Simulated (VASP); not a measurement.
The system is Mn2Hg5.

```
CELL_PARAMETERS angstrom
9.75770 0.00000 0.00000
0.00000 9.75770 0.00000
0.00000 0.00000 2.99800
ATOMIC_POSITIONS crystal
Mn 0.18000 0.68000 0.50000
Mn 0.32000 0.18000 0.50000
Mn 0.82000 0.32000 0.50000
Mn 0.68000 0.82000 0.50000
Hg 0.06300 0.20400 0.00000
Hg 0.79600 0.06300 0.00000
Hg 0.93700 0.79600 0.00000
Hg 0.20400 0.93700 0.00000
Hg 0.56300 0.29600 0.00000
Hg 0.29600 0.43700 0.00000
Hg 0.43700 0.70400 0.00000
Hg 0.70400 0.56300 0.00000
Hg 0.00000 0.50000 0.00000
Hg 0.50000 0.00000 0.00000
```

Base run:

```yaml
Program: VASP 6.6.1
Functional: PBE
Potentials_or_basis: VASP PAW PBE potentials, release 64 (Mn_pv, Hg)
Cutoff: 520 eV
k_mesh: 3 × 3 × 10
Occupations: fermi-dirac, width 0.05 eV
Spin: collinear spin, ferromagnetic start
Starting_moments: "[4.5, 4.5, 4.5, 4.5, 0.0, 0.0, 0.0, 0.0, 0.0, 0.0, 0.0, 0.0, 0.0, 0.0] μB"
```

Its results: pressure 3.5 GPa; net moment 15.55 μB per cell; site moments Mn +3.81; Hg -0.02, -0.03 (each value once) μB; largest force 0.070 eV/Å.

**Question.** The run is repeated on the same cell with these changes: functional from PBE to r2SCAN; further incar settings from ALGO = Normal; EDIFF = 1e-06; NBANDS = 103 to ALGO = Normal; EDIFF = 1e-07; NBANDS = 103. What comes out?

**Answer.** Pressure 2.6 GPa; net moment 16.31 μB per cell; site moments Mn +4.09; Hg -0.03, -0.05 (each value once) μB; largest force 0.081 eV/Å.

Caveats: the cell stands under pressure (at least some runs); the PAW data sets were made with another functional, which shifts forces and pressure a little (at least some runs).

Wall-clock times with 14 atoms in the input: PBE single point, 8.4 min; r2SCAN single point, 20 min. They ran on one NVIDIA H100 GPU, with one MPI rank of AMD EPYC 7R13 (Zen 3). Launch command: `mpirun -np 1 vasp_std > vasp.out`. This isn't a like-for-like benchmark. The hosts and some GPUs were shared with other jobs, which can slow a run.
